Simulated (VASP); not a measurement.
# Co (P6_3/mmc) in VASP: relaxation of cell and atoms with PBE

Aim: the relaxation of cell and atoms of Co with PBE.

Program: VASP 6.6.1. These are calculated values, not measurements. Logs are shortened: lines on timing, memory, paths and dates and some standing lists are left out, and cuts for length are marked.

### 1 The cell of the first run

The structure is hexagonal, space group P6_3/mmc (No. 194). The conventional cell has a = 2.491 Å, b = 2.491 Å, c = 4.036 Å, α = 90.00°, β = 90.00°, γ = 120.00°. Within 3.3 Å of Co (site symmetry -6m2) lie 12 Co at 2.48 to 2.49 Å.

### 2 Relaxation of cell and atoms, PBE

Contents of INCAR:

```
PREC     = Accurate       # precision mode
ENCUT    = 600            # plane-wave cutoff, eV
EDIFF    = 1E-7           # SCF threshold, eV
ISMEAR   = -1             # smearing method
SIGMA    = 0.05           # smearing width, eV
LREAL    = False          # projectors in reciprocal space
LASPH    = True           # aspherical terms in the spheres
NELM     = 100            # most SCF steps
ALGO     = Normal         # electronic algorithm
ISIF     = 3              # what is computed and relaxed
LWAVE    = False          # write WAVECAR
LCHARG   = False          # write CHGCAR
GGA      = PE             # functional
IBRION   = 2              # ionic algorithm
NSW      = 60             # ionic steps
EDIFFG   = -0.005         # ionic threshold
```

Contents of KPOINTS:

```
Automatic mesh
0
Gamma
  17 17 10
```

Contents of POSCAR:

```
Co
1.0
    2.4911007134      0.0000000000      0.0000000000
   -1.2455503567      2.1573565012      0.0000000000
    0.0000000000      0.0000000000      4.0355831558
Co
2
Direct
    0.3333333333      0.6666666667      0.2500000000
    0.6666666667      0.3333333333      0.7500000000
```

Potentials or basis: VASP PAW PBE potentials, release 64 (Co).

On the command line:

```
$ cat potpaw_PBE.64/Co/POTCAR > POTCAR
$ mpirun -np 1 vasp_std > vasp.out
```

OUTCAR:

```text
PREC = Accurate
   ENCUT = 600
   EDIFF = 1E-7
   ISMEAR = -1
   LREAL = False
   LASPH = True
   NELM = 100
   ISIF = 3
   GGA = PE
   IBRION = 2
   NSW = 60
   EDIFFG = -0.005

 ion  position               nearest neighbor table
   1  0.333  0.667  0.250-   2 2.48   2 2.48   2 2.48   2 2.48   2 2.48   2 2.48
   2  0.667  0.333  0.750-   1 2.48   1 2.48   1 2.48   1 2.48   1 2.48   1 2.48

  LATTYP: Found a hexagonal cell.
 ALAT       =     2.4911007134
 C/A-ratio  =     1.6200000000

  Lattice vectors:

 A1 = (   2.4911007134,   0.0000000000,   0.0000000000)
 A2 = (  -1.2455503567,   2.1573565012,   0.0000000000)
 A3 = (   0.0000000000,   0.0000000000,   4.0355831558)

Analysis of symmetry for initial positions (statically):
=====================================================================
 Subroutine PRICEL returns:
 Original cell was already a primitive cell.

 Routine SETGRP: Setting up the symmetry group for a
 hexagonal supercell.

 Subroutine GETGRP returns: Found 24 space group operations
 (whereof 12 operations were pure point group operations)
 out of a pool of 24 trial point group operations.

The static configuration has the point symmetry D_3d.
 The point group associated with its full space group is D_6h.

Analysis of symmetry for dynamics (positions and initial velocities):
=====================================================================
 Subroutine PRICEL returns:
 Original cell was already a primitive cell.

 Routine SETGRP: Setting up the symmetry group for a
 hexagonal supercell.

 Subroutine GETGRP returns: Found 24 space group operations
 (whereof 12 operations were pure point group operations)
 out of a pool of 24 trial point group operations.

The dynamic configuration has the point symmetry D_3d.
 The point group associated with its full space group is D_6h.

 Subroutine INISYM returns: Found 24 space group operations
 (whereof 12 operations are pure point group operations),
 and found     1 'primitive' translations

----------------------------------------------------------------------------------------

                                     Primitive cell

  volume of cell :      21.6880

  direct lattice vectors                    reciprocal lattice vectors
     2.491100713  0.000000000  0.000000000     0.401428973  0.231765125  0.000000000
    -1.245550357  2.157356501  0.000000000     0.000000000  0.463530251  0.000000000
     0.000000000  0.000000000  4.035583156     0.000000000  0.000000000  0.247795662

  length of vectors
     2.491100713  2.491100713  4.035583156     0.463530251  0.463530251  0.247795662

  position of ions in fractional coordinates (direct lattice)
     0.333333333  0.666666667  0.250000000
     0.666666667  0.333333333  0.750000000

  ion indices of the primitive-cell ions
   primitive index   ion index
                 1           1
                 2           2

----------------------------------------------------------------------------------------

 KPOINTS: Automatic mesh

Automatic generation of k-mesh.
 Grid dimensions read from file:
 generate k-points for:   17   17   10

 Generating k-lattice:

  Cartesian coordinates                     Fractional coordinates (reciprocal lattice)
     0.023613469  0.013633243  0.000000000     0.058823529  0.000000000  0.000000000
     0.000000000  0.027266485  0.000000000     0.000000000  0.058823529  0.000000000
     0.000000000  0.000000000  0.024779566     0.000000000  0.000000000  0.100000000

  Length of vectors
     0.027266485  0.027266485  0.024779566

  Shift w.r.t. Gamma in fractional coordinates (k-lattice)
     0.000000000  0.000000000  0.000000000

 Subroutine IBZKPT returns following result:
 ===========================================

 Found    198 irreducible k-points:

 Following reciprocal coordinates:
            Coordinates               Weight
  0.000000  0.000000  0.000000      1.000000
  0.058824  0.000000  0.000000      6.000000
  0.117647 -0.000000  0.000000      6.000000
  0.176471 -0.000000  0.000000      6.000000
  0.235294 -0.000000  0.000000      6.000000
  0.294118 -0.000000  0.000000      6.000000
[... 16 lines left out ...]
  0.411765  0.117647  0.000000     12.000000
  0.176471  0.176471  0.000000      6.000000
 [... further k-points ...]
   k-points           NKPTS =    198   k-points in BZ     NKDIM =    198   number of bands    NBANDS=     13
   number of dos      NEDOS =    301   number of ions     NIONS =      2
   total plane-waves  NPLWV =  12800
   dimension x,y,z NGX =    20 NGY =   20 NGZ =   32
   dimension x,y,z NGXF=    40 NGYF=   40 NGZF=   64
   ions per type =               2
   NGX,Y,Z   is equivalent  to a cutoff of  13.35, 13.35, 13.18 a.u.
   NGXF,Y,Z  is equivalent  to a cutoff of  26.69, 26.69, 26.36 a.u.
 SYSTEM =  unknown system
   PREC   = accura    normal or accurate (medium, high low for compatibility)
   ISTART =      0    job   : 0-new  1-cont  2-samecut
   ICHARG =      2    charge: 1-file 2-atom 10-const
   ISPIN  =      1    spin polarized calculation?
   LNONCOLLINEAR =      F non collinear calculations
   LSORBIT =      F    spin-orbit coupling
   LASPH  =      T    aspherical Exc in radial PAW
   ENCUT  =  600.0 eV  44.10 Ry    6.64 a.u.   4.98  4.98  8.06*2*pi/ulx,y,z
   NELM   =    100;   NELMIN=  2; NELMDL= -5     # of ELM steps
   EDIFF  = 0.1E-06   stopping-criterion for ELM
   LREAL  =      F    real-space projection
   EDIFFG = -.5E-02   stopping-criterion for IOM
   NSW    =     60    number of steps for IOM
   IBRION =      2    ionic relax: 0-MD 1-quasi-New 2-CG
   NFREE  =      1    steps in history (QN), initial steepest desc. (CG)
   ISIF   =      3    stress and relaxation
   ISYM   =      2    0-nonsym 1-usesym 2-fastsym
   POTIM  = 0.5000    time-step for ionic-motion
   TEBEG  =    0.0;   TEEND  =   0.0 temperature during run
   PSTRESS=    0.0 pullay stress
   NELECT =      18.0000    total number of electrons
   NUPDOWN=      -1.0000    fix difference up-down
   EMIN   =  10.00;   EMAX   =-10.00  energy-range for DOS
   EFERMI =   0.00;   METHOD = LEGACY
   ISMEAR =    -1;   SIGMA  =   0.05  broadening in eV -4-tet -1-fermi 0-gaus
   EFERMI_NEDOS =   21; number of points for ismear=-14 and -15
   IALGO  =     38    algorithm
   IMIX   =      4    mixing-type and parameters
     AMIX     =   0.40;   BMIX     =  1.00
     AMIX_MAG =   1.60;   BMIX_MAG =  1.00
  volume/ion in A,a.u.               =      10.84        73.18
  Fermi-wavevector in a.u.,A,eV,Ry     =   1.538482  2.907310 32.204007  2.366928
  Thomas-Fermi vector in A             =   2.644845
   LORBIT       =      0    0 simple, 1 ext, 2 COOP (PROOUT), +10 PAW based schemes
   GGA     = PE    functional components
   LHFCALC =     F    Hartree Fock is set to
   AEXX    =    0.0000 exact exchange contribution
   IVDW    =     0    specifies the selected vdW correction
   LEPSILON=     F    determine dielectric tensor
   LRPA    =     F    only Hartree local field effects (RPA)
 conjugate gradient relaxation of ions
 non-spin polarized calculation
  energy-cutoff  :      600.00
  volume of cell :       21.69
 maximum number of plane-waves:       756
 NGX is ok and might be reduce to    20
   NGX =  9   NGY =  9   NGZ = 17

--------------------------------------- Ionic step        1  -------------------------------------------

 number of electron      17.9999995 magnetization

 Free energy of the ion-electron system (eV)
  ---------------------------------------------------
  ext. energy  EPLUGINS =         0.00000000
  ---------------------------------------------------
  free energy    TOTEN  =       -13.61899464 eV

  energy without entropy =      -13.56794437  energy(sigma->0) =      -13.59346951

------------------------ aborting loop because EDIFF is reached ----------------------------------------

  FORCE on cell =-STRESS in cart. coord.  units (eV):
  Direction    XX          YY          ZZ          XY          YZ          ZX
  --------------------------------------------------------------------------------------
  -------------------------------------------------------------------------------------
  Total       -1.4938109     -1.4938109     -1.6788700     -0.0000000      0.0000000      0.0000000
  in kB     -110.3536469   -110.3536469   -124.0246860     -0.0000000      0.0000000      0.0000000
  external PRESSURE =    -114.9106599 kB  Pullay stress =       0.0000000 kB
[... 273 lines left out ...]
  energy  without entropy=      -13.6134638485  energy(sigma->0) =      -13.63709212

--------------------------------------- Ionic step        9  -------------------------------------------

 number of electron      18.0000002 magnetization

 Free energy of the ion-electron system (eV)
  ---------------------------------------------------
  ext. energy  EPLUGINS =         0.00000000
  ---------------------------------------------------
  free energy    TOTEN  =       -13.66072426 eV

  energy without entropy =      -13.61350333  energy(sigma->0) =      -13.63711380

 E-fermi :  10.9696     XC(G=0): -13.7330

 val. band max:       10.9676525932   @ k =   0.3529  -0.0000   0.1000
 cond. band min:      10.9717252195   @ k =   0.3529   0.1176   0.2000
 fundamental gap:      0.0040726262
 Fermi energy:        10.9696450553

 k-point     1 :       0.0000    0.0000    0.0000
  band No.  band energies     occupation
      1       1.7902      2.00000
      2       6.0518      2.00000
      3       9.0359      2.00000
      4       9.0650      2.00000
      5       9.0650      2.00000
      6       9.4322      2.00000
      7       9.4322      2.00000
      8       9.8103      2.00000
      9       9.8103      2.00000
     10      10.9092      1.54014
     11      11.0631      0.26734
     12      11.0631      0.26734
     13      18.3084      0.00000
[... 353 lines left out ...]
 k-point    24 :       0.1765    0.1765    0.0000
  band No.  band energies     occupation
      1       4.8072      2.00000
      2       7.3212      2.00000
      3       7.5458      2.00000
      4       7.7810      2.00000
      5       8.8762      2.00000
      6       9.1133      2.00000
      7       9.5196      2.00000
      8       9.9792      2.00000
      9      10.6019      1.99872
     10      11.0418      0.38209
     11      11.1989      0.02019
     12      17.3405      0.00000
     13      19.0257      0.00000

 [... further k-points ...]
[... 5 lines left out ...]
  --------------------------------------------------------------------------------------
  -------------------------------------------------------------------------------------
  Total        0.0032167      0.0032167      0.0046197      0.0000000      0.0000000      0.0000000
  in kB        0.2502961      0.2502961      0.3594656      0.0000000      0.0000000      0.0000000
  external PRESSURE =       0.2866859 kB  Pullay stress =       0.0000000 kB
[... 17 lines left out ...]
  FREE ENERGIE OF THE ION-ELECTRON SYSTEM (eV)
  ---------------------------------------------------
  free  energy   TOTEN  =       -13.6607242622 eV

  energy  without entropy=      -13.6135033332  energy(sigma->0) =      -13.63711380

 reached required accuracy - stopping structural energy minimisation
```

Wall time 2.4 min (1 thread of Intel Xeon Platinum 8375C at 2.90GHz (Ice Lake), shared host); peak memory 0.19 GiB.

What came out:

| Property | Result |
| --- | --- |
| Free energy | -13.6607 eV |
| Relaxed volume | 10.30 Å³/atom |
| Relaxed cell | a = 2.452 Å, b = 2.452 Å, c = 3.954 Å, α = 90.00°, β = 90.00°, γ = 120.00° |
| Space group after relaxing (to 0.1 Å) | P6_3/mmc (No. 194) |
| Energy gained by relaxing | 20.9 meV/atom |
| Ionic steps | 9 |
| Pressure after relaxing | 0.0 GPa |
| Band gap on the k mesh | zero (bands 9 and 10 overlap by 1.52 eV) |

The path:
```csv
step,energy change (eV),largest force (eV/Å),pressure (GPa),volume (Å³)
1,0.0000,0.0000,-11.49,21.69
2,0.0258,0.0000,18.40,19.34
3,-0.0416,0.0000,-0.12,20.60
4,-0.0417,0.0000,0.14,20.58
5,-0.0417,0.0000,0.12,20.58
6,-0.0417,0.0000,0.12,20.58
7,-0.0417,0.0000,0.10,20.58
8,-0.0417,0.0000,-0.11,20.60
9,-0.0417,0.0000,0.03,20.59
```

Final structure:
```yaml
crystal:
  lattice:
    - [2.45209, 0.00000, 0.00000]
    - [-1.22605, 2.12357, 0.00000]
    - [0.00000, 0.00000, 3.95426]
  atoms:
    - { symbol: Co, position: [0.33333, 0.66667, 0.25000] }
    - { symbol: Co, position: [0.66667, 0.33333, 0.75000] }
```

Levels at points of the mesh, in eV from the Fermi level:
```tsv
k point	band 5	band 6	band 7	band 8	band 9	band 10	band 11	band 12	band 13
(0.00, 0.00, 0.00)	-1.90	-1.54	-1.54	-1.16	-1.16	-0.06	0.09	0.09	7.34
(0.00, 0.00, 0.50)	-1.98	-1.98	-1.98	-1.98	-0.25	-0.25	-0.25	-0.25	15.92
```

Caveat: the run has no spin polarisation.
